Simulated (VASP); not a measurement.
# CaBr (P-6m2) in VASP: further runs

Runs on CaBr. Level: PBEsol. Tasks: single point.

Everything below comes from runs of VASP 6.6.1. Logs are shortened: lines on timing, memory, paths and dates and some standing lists are left out, and cuts for length are marked.

**1. The cell of the first run**

The structure is hexagonal, space group P-6m2 (No. 187). Conventional cell: a = 3.817 Å, b = 3.817 Å, c = 4.230 Å, α = 90.00°, β = 90.00°, γ = 120.00°. Ca (site symmetry -6m2) has 6 Br at 3.05 Å and 6 Ca at 3.82 Å within 4.0 Å. Br (site symmetry -6m2) has 6 Ca at 3.05 Å and 6 Br at 3.82 Å within 4.0 Å.

**2. Single point, PBEsol**

Contents of INCAR:

```
  ALGO = Normal
  EDIFF = 1E-6
  ENCUT = 500
  GGA = PS
  GGA_COMPAT = F
  ISIF = 2
  ISMEAR = 1
  LASPH = T
  LCHARG = F
  LREAL = F
  LWAVE = F
  NBANDS = 16
  NELM = 120
  PREC = Accurate
  SIGMA = 0.1
```

Contents of KPOINTS:

```
k-points
0
Gamma
  9 9 7
```

Contents of POSCAR:

```
CaBr
1.0
    3.8165409072      0.0000000000      0.0000000000
   -1.9082704536      3.3052218098      0.0000000000
    0.0000000000      0.0000000000      4.2296759734
Ca Br
1 1
Direct
    0.0000000000      0.0000000000      0.0000000000
    0.3333333333      0.6666666667      0.5000000000
```

Potentials or basis: VASP PAW PBE potentials, release 64 (Ca_sv, Br).

Command:

```
$ cat potpaw_PBE.64/Ca_sv/POTCAR potpaw_PBE.64/Br/POTCAR > POTCAR
$ mpirun -np 1 vasp_std > vasp.out
```

OUTCAR:

```text
EDIFF = 1E-6
   ENCUT = 500
   GGA = PS
   ISIF = 2
   ISMEAR = 1
   LASPH = T
   LREAL = F
   NELM = 120
   PREC = Accurate

 ion  position               nearest neighbor table
   1  0.000  0.000  0.000-
   2  0.333  0.667  0.500-

  LATTYP: Found a hexagonal cell.
 ALAT       =     3.8165409072
 C/A-ratio  =     1.1082485623

  Lattice vectors:

 A1 = (   3.8165409072,   0.0000000000,   0.0000000000)
 A2 = (  -1.9082704536,   3.3052218098,   0.0000000000)
 A3 = (   0.0000000000,   0.0000000000,   4.2296759734)

Analysis of symmetry for initial positions (statically):
=====================================================================
 Subroutine PRICEL returns:
 Original cell was already a primitive cell.

 Routine SETGRP: Setting up the symmetry group for a
 hexagonal supercell.

 Subroutine GETGRP returns: Found 12 space group operations
 (whereof 12 operations were pure point group operations)
 out of a pool of 24 trial point group operations.

The static configuration has the point symmetry D_3h.

Analysis of symmetry for dynamics (positions and initial velocities):
=====================================================================
 Subroutine PRICEL returns:
 Original cell was already a primitive cell.

 Routine SETGRP: Setting up the symmetry group for a
 hexagonal supercell.

 Subroutine GETGRP returns: Found 12 space group operations
 (whereof 12 operations were pure point group operations)
 out of a pool of 24 trial point group operations.

The dynamic configuration has the point symmetry D_3h.

 Subroutine INISYM returns: Found 12 space group operations
 (whereof 12 operations are pure point group operations),
 and found     1 'primitive' translations

----------------------------------------------------------------------------------------

                                     Primitive cell

  volume of cell :      53.3553

  direct lattice vectors                    reciprocal lattice vectors
     3.816540907  0.000000000  0.000000000     0.262017367  0.151275778  0.000000000
    -1.908270454  3.305221810  0.000000000     0.000000000  0.302551556  0.000000000
     0.000000000  0.000000000  4.229675973     0.000000000  0.000000000  0.236424730

  length of vectors
     3.816540907  3.816541279  4.229675973     0.302551585  0.302551556  0.236424730

  position of ions in fractional coordinates (direct lattice)
     0.000000000  0.000000000  0.000000000
     0.333333333  0.666666667  0.500000000

  ion indices of the primitive-cell ions
   primitive index   ion index
                 1           1
                 2           2

----------------------------------------------------------------------------------------

 KPOINTS: k-points

Automatic generation of k-mesh.
 Grid dimensions read from file:
 generate k-points for:    9    9    7

 Generating k-lattice:

  Cartesian coordinates                     Fractional coordinates (reciprocal lattice)
     0.029113041  0.016808420  0.000000000     0.111111111  0.000000000  0.000000000
     0.000000000  0.033616840  0.000000000     0.000000000  0.111111111  0.000000000
     0.000000000  0.000000000  0.033774961     0.000000000  0.000000000  0.142857143

  Length of vectors
     0.033616843  0.033616840  0.033774961

  Shift w.r.t. Gamma in fractional coordinates (k-lattice)
     0.000000000  0.000000000  0.000000000

 Subroutine IBZKPT returns following result:
 ===========================================

 Found     48 irreducible k-points:

 Following reciprocal coordinates:
            Coordinates               Weight
  0.000000  0.000000  0.000000      1.000000
  0.111111 -0.000000  0.000000      6.000000
  0.222222 -0.000000  0.000000      6.000000
  0.333333 -0.000000  0.000000      6.000000
  0.444444 -0.000000  0.000000      6.000000
  0.111111  0.111111  0.000000      6.000000
[... 16 lines left out ...]
  0.333333  0.222222  0.142857     24.000000
  0.333333  0.333333  0.142857      4.000000
 [... further k-points ...]
   k-points           NKPTS =     48   k-points in BZ     NKDIM =     48   number of bands    NBANDS=     16
   number of dos      NEDOS =    301   number of ions     NIONS =      2
   total plane-waves  NPLWV =  25088
   dimension x,y,z NGX =    28 NGY =   28 NGZ =   32
   dimension x,y,z NGXF=    56 NGYF=   56 NGZF=   64
   ions per type =               1   1
   NGX,Y,Z   is equivalent  to a cutoff of  12.20, 12.20, 12.58 a.u.
   NGXF,Y,Z  is equivalent  to a cutoff of  24.39, 24.39, 25.15 a.u.
 SYSTEM =  unknown system
   PREC   = accura    normal or accurate (medium, high low for compatibility)
   ISTART =      0    job   : 0-new  1-cont  2-samecut
   ICHARG =      2    charge: 1-file 2-atom 10-const
   ISPIN  =      1    spin polarized calculation?
   LNONCOLLINEAR =      F non collinear calculations
   LSORBIT =      F    spin-orbit coupling
   LASPH  =      T    aspherical Exc in radial PAW
   ENCUT  =  500.0 eV  36.75 Ry    6.06 a.u.   6.96  6.96  7.71*2*pi/ulx,y,z
   NELM   =    120;   NELMIN=  2; NELMDL= -5     # of ELM steps
   EDIFF  = 0.1E-05   stopping-criterion for ELM
   LREAL  =      F    real-space projection
   EDIFFG = 0.1E-04   stopping-criterion for IOM
   NSW    =      0    number of steps for IOM
   IBRION =     -1    ionic relax: 0-MD 1-quasi-New 2-CG
   NFREE  =      0    steps in history (QN), initial steepest desc. (CG)
   ISIF   =      2    stress and relaxation
   ISYM   =      2    0-nonsym 1-usesym 2-fastsym
   POTIM  = 0.5000    time-step for ionic-motion
   TEBEG  =    0.0;   TEEND  =   0.0 temperature during run
   PSTRESS=    0.0 pullay stress
   NELECT =      17.0000    total number of electrons
   NUPDOWN=      -1.0000    fix difference up-down
   EMIN   =  10.00;   EMAX   =-10.00  energy-range for DOS
   EFERMI =   0.00;   METHOD = LEGACY
   ISMEAR =     1;   SIGMA  =   0.10  broadening in eV -4-tet -1-fermi 0-gaus
   EFERMI_NEDOS =   21; number of points for ismear=-14 and -15
   IALGO  =     38    algorithm
   IMIX   =      4    mixing-type and parameters
     AMIX     =   0.40;   BMIX     =  1.00
     AMIX_MAG =   1.60;   BMIX_MAG =  1.00
  volume/ion in A,a.u.               =      26.68       180.03
  Fermi-wavevector in a.u.,A,eV,Ry     =   1.118146  2.112990 17.010697  1.250251
  Thomas-Fermi vector in A             =   2.254775
   LORBIT       =      0    0 simple, 1 ext, 2 COOP (PROOUT), +10 PAW based schemes
   GGA     = PS    functional components
   LHFCALC =     F    Hartree Fock is set to
   AEXX    =    0.0000 exact exchange contribution
   IVDW    =     0    specifies the selected vdW correction
   LEPSILON=     F    determine dielectric tensor
   LRPA    =     F    only Hartree local field effects (RPA)
 non-spin polarized calculation
 Methfessel and Paxton  Order N= 1 SIGMA  =   0.10
  energy-cutoff  :      500.00
  volume of cell :       53.36
 maximum number of plane-waves:      1366
 NGX is ok and might be reduce to    28

 number of electron      16.9999998 magnetization

 Free energy of the ion-electron system (eV)
  ---------------------------------------------------
  ext. energy  EPLUGINS =         0.00000000
  ---------------------------------------------------
  free energy    TOTEN  =        -6.54789884 eV

  energy without entropy =       -6.54333714  energy(sigma->0) =       -6.54637827

 E-fermi :   5.0960     XC(G=0):  -9.3027

 val. band max:        5.0908282854   @ k =   0.3333   0.1111   0.2857
 cond. band min:       5.1011559073   @ k =   0.2222   0.1111   0.4286
 fundamental gap:      0.0103276219
 Fermi energy:         5.0960358208

 k-point     1 :       0.0000    0.0000    0.0000
  band No.  band energies     occupation
      1     -36.8509      2.00000
      2     -18.0260      2.00000
      3     -17.8794      2.00000
      4     -17.8794      2.00000
      5     -12.8188      2.00000
      6      -0.6270      2.00000
[... 8 lines left out ...]
     15      11.2183      0.00000
     16      11.7974      0.00000

 k-point     2 :       0.1111   -0.0000    0.0000
  band No.  band energies     occupation
      1     -36.8492      2.00000
      2     -18.0225      2.00000
      3     -17.9026      2.00000
      4     -17.8840      2.00000
      5     -12.7650      2.00000
      6      -0.6265      2.00000
[... 8 lines left out ...]
     15      10.9114      0.00000
     16      12.1250      0.00000

 k-point     3 :       0.2222   -0.0000    0.0000
  band No.  band energies     occupation
      1     -36.8449      2.00000
      2     -18.0136      2.00000
      3     -17.9602      2.00000
      4     -17.8955      2.00000
      5     -12.6263      2.00000
      6      -0.9102      2.00000
[... 8 lines left out ...]
     15      10.8396      0.00000
     16      12.0635      0.00000

 k-point     4 :       0.3333   -0.0000    0.0000
  band No.  band energies     occupation
      1     -36.8399      2.00000
      2     -18.0238      2.00000
      3     -18.0035      2.00000
      4     -17.9084      2.00000
      5     -12.4633      2.00000
      6      -1.6923      2.00000
[... 8 lines left out ...]
     15      10.9628      0.00000
     16      11.7832      0.00000

 k-point     5 :       0.4444   -0.0000    0.0000
  band No.  band energies     occupation
      1     -36.8367      2.00000
      2     -18.0644      2.00000
      3     -17.9969      2.00000
      4     -17.9169      2.00000
      5     -12.3533      2.00000
      6      -2.1350      2.00000
[... 8 lines left out ...]
     15      10.2315      0.00000
     16      11.8591      0.00000

 k-point     6 :       0.1111    0.1111    0.0000
  band No.  band energies     occupation
      1     -36.8462      2.00000
      2     -18.0163      2.00000
      3     -17.9410      2.00000
      4     -17.8940      2.00000
      5     -12.6687      2.00000
      6      -0.6362      2.00000
[... 8 lines left out ...]
     15      10.7954      0.00000
     16      12.2373      0.00000

 k-point     7 :       0.2222    0.1111    0.0000
  band No.  band energies     occupation
      1     -36.8415      2.00000
      2     -18.0068      2.00000
      3     -17.9968      2.00000
      4     -17.9108      2.00000
      5     -12.5174      2.00000
      6      -1.3648      2.00000
[... 8 lines left out ...]
     15      10.9536      0.00000
     16      11.7607      0.00000

 k-point     8 :       0.3333    0.1111    0.0000
  band No.  band energies     occupation
      1     -36.8374      2.00000
      2     -18.0443      2.00000
      3     -17.9984      2.00000
      4     -17.9259      2.00000
      5     -12.3800      2.00000
      6      -1.9079      2.00000
[... 8 lines left out ...]
     15      10.7652      0.00000
     16      11.7216      0.00000

 k-point     9 :       0.4444    0.1111    0.0000
  band No.  band energies     occupation
      1     -36.8358      2.00000
      2     -18.0628      2.00000
      3     -17.9951      2.00000
      4     -17.9318      2.00000
      5     -12.3244      2.00000
      6      -2.1066      2.00000
[... 8 lines left out ...]
     15      10.2023      0.00000
     16      11.7932      0.00000
[... 172 lines left out ...]
 k-point    19 :       0.2222    0.1111    0.1429
  band No.  band energies     occupation
      1     -36.8411      2.00000
      2     -18.0232      2.00000
      3     -17.9900      2.00000
      4     -17.9096      2.00000
      5     -12.4980      2.00000
      6      -1.3374      2.00000
[... 8 lines left out ...]
     15      10.3793      0.00000
     16      11.9050      0.00000

 k-point    20 :       0.3333    0.1111    0.1429
  band No.  band energies     occupation
      1     -36.8370      2.00000
      2     -18.0400      2.00000
      3     -18.0084      2.00000
      4     -17.9244      2.00000
      5     -12.3756      2.00000
      6      -1.8474      2.00000
[... 8 lines left out ...]
     15      10.2630      0.00000
     16      11.8471      0.00000

 k-point    21 :       0.4444    0.1111    0.1429
  band No.  band energies     occupation
      1     -36.8354      2.00000
      2     -18.0570      2.00000
      3     -18.0049      2.00000
      4     -17.9303      2.00000
      5     -12.3261      2.00000
      6      -2.0409      2.00000
[... 8 lines left out ...]
     15      10.0787      0.00000
     16      11.6003      0.00000

 k-point    22 :       0.2222    0.2222    0.1429
  band No.  band energies     occupation
      1     -36.8373      2.00000
      2     -18.0252      2.00000
      3     -18.0075      2.00000
      4     -17.9368      2.00000
      5     -12.3852      2.00000
      6      -1.6400      2.00000
[... 8 lines left out ...]
     15      10.3675      0.00000
     16      11.6658      0.00000

 k-point    23 :       0.3333    0.2222    0.1429
  band No.  band energies     occupation
      1     -36.8349      2.00000
      2     -18.0369      2.00000
      3     -18.0034      2.00000
      4     -17.9594      2.00000
      5     -12.3100      2.00000
      6      -1.7829      2.00000
[... 8 lines left out ...]
     15      10.1772      0.00000
     16      11.7108      0.00000

 k-point    24 :       0.3333    0.3333    0.1429
  band No.  band energies     occupation
      1     -36.8340      2.00000
      2     -18.0218      2.00000
      3     -18.0013      2.00000
      4     -17.9870      2.00000
      5     -12.2839      2.00000
      6      -1.5050      2.00000
[... 8 lines left out ...]
     15      11.1520      0.00000
     16      11.2386      0.00000

 [... further k-points ...]

------------------------ aborting loop because EDIFF is reached ----------------------------------------

  FORCE on cell =-STRESS in cart. coord.  units (eV):
  Direction    XX          YY          ZZ          XY          YZ          ZX
  --------------------------------------------------------------------------------------
  -------------------------------------------------------------------------------------
  Total        0.0734496      0.0734496     -0.0699649      0.0000000     -0.0000000      0.0000000
  in kB        2.2055784      2.2055789     -2.1009390      0.0000000     -0.0000000      0.0000000
  external PRESSURE =       0.7700728 kB  Pullay stress =       0.0000000 kB

 VOLUME and BASIS-vectors are now :
 -----------------------------------------------------------------------------
  energy-cutoff  :      500.00
  volume of cell :       53.36
      direct lattice vectors                 reciprocal lattice vectors
     3.816540907  0.000000000  0.000000000     0.262017367  0.151275778  0.000000000
    -1.908270454  3.305221810  0.000000000     0.000000000  0.302551556  0.000000000
     0.000000000  0.000000000  4.229675973     0.000000000  0.000000000  0.236424730

 POSITION                                       TOTAL-FORCE (eV/Angst)
 -----------------------------------------------------------------------------------
      0.00000      0.00000      0.00000         0.000000      0.000000      0.000000
     -0.00000      2.20348      2.11484        -0.000000     -0.000000      0.000000
 -----------------------------------------------------------------------------------
    total drift:                               -0.000000      0.000001     -0.000000

  FREE ENERGIE OF THE ION-ELECTRON SYSTEM (eV)
  ---------------------------------------------------
  free  energy   TOTEN  =        -6.5478988406 eV

  energy  without entropy=       -6.5433371417  energy(sigma->0) =       -6.54637827
```

It took 30 s on 1 thread of Intel Xeon (Emerald Rapids), shared host; peak memory 0.19 GiB.

What came out:

```yaml
Free_energy: -6.5479 eV
Pressure: 0.1 GPa
Band_gap_on_the_k_mesh: zero (an odd number of electrons rules out a gap without spin polarisation)
```

Levels at points of the mesh, in eV from the Fermi level:
```csv
k point,band 4,band 5,band 6,band 7,band 8,band 9,band 10,band 11,band 12,band 13
"(0.00, 0.00, 0.00)",-22.98,-17.91,-5.72,-4.66,-4.66,-1.81,0.44,2.47,2.47,2.98
```

Caveat: the PAW data sets were made with another functional, which shifts forces and pressure a little; an odd number of electrons without spin polarisation forces a metal; a magnetic or distorted state may lie lower.

**3. Single point, PBEsol**

This run uses another cell than the first one, of 31.00 Å³/atom.

Contents of INCAR:

```
PREC     = Accurate       # precision mode
ENCUT    = 500            # plane-wave cutoff, eV
EDIFF    = 1E-6           # SCF threshold, eV
ISMEAR   = 1              # smearing method
SIGMA    = 0.1            # smearing width, eV
LREAL    = False          # projectors in reciprocal space
LASPH    = True           # aspherical terms in the spheres
NELM     = 120            # most SCF steps
ALGO     = Normal         # electronic algorithm
ISIF     = 2              # what is computed and relaxed
LWAVE    = False          # write WAVECAR
LCHARG   = True           # write CHGCAR
GGA      = PS             # functional
LELF     = True           # ELF
LVHAR    = True         
NBANDS   = 16             # bands
GGA_COMPAT= False
```

Contents of KPOINTS:

```
regular mesh
0
Gamma
  9 9 7
```

Contents of POSCAR:

```
CaBr
1.0
    4.0125965818      0.0000000000      0.0000000000
   -2.0062982909      3.4750110266      0.0000000000
    0.0000000000      0.0000000000      4.4469543929
Ca Br
1 1
Direct
    0.0000000000      0.0000000000      0.0000000000
    0.3333333333      0.6666666667      0.5000000000
```

Potentials or basis: VASP PAW PBE potentials, release 64 (Ca_sv, Br).

Command:

```
$ cat potpaw_PBE.64/Ca_sv/POTCAR potpaw_PBE.64/Br/POTCAR > POTCAR
$ mpirun -np 1 vasp_std > vasp.out
```

Wall time 50 s (1 thread of Intel Xeon 8481C, shared host); peak memory 0.2 GiB.

Results (log left out):

```yaml
Free_energy: -6.4773 eV
Pressure: -2.5 GPa
Band_gap_on_the_k_mesh: zero (an odd number of electrons rules out a gap without spin polarisation)
```

Stress tensor (GPa, compression positive):
```
-2.70  0.00  0.00
 0.00 -2.70  0.00
 0.00  0.00 -2.12
```

Levels at points of the mesh, in eV from the Fermi level:
| k point | band 5 | band 6 | band 7 | band 8 | band 9 | band 10 | band 11 | band 12 |
| --- | --- | --- | --- | --- | --- | --- | --- | --- |
| (0.00, 0.00, 0.00) | -17.34 | -5.38 | -4.46 | -4.46 | -1.94 | 0.45 | 2.16 | 2.16 |

Caveat: the PAW data sets were made with another functional, which shifts forces and pressure a little; an odd number of electrons without spin polarisation forces a metal; a magnetic or distorted state may lie lower.

The gap in the log of VASP goes by the Fermi energy; the results here count the filled bands.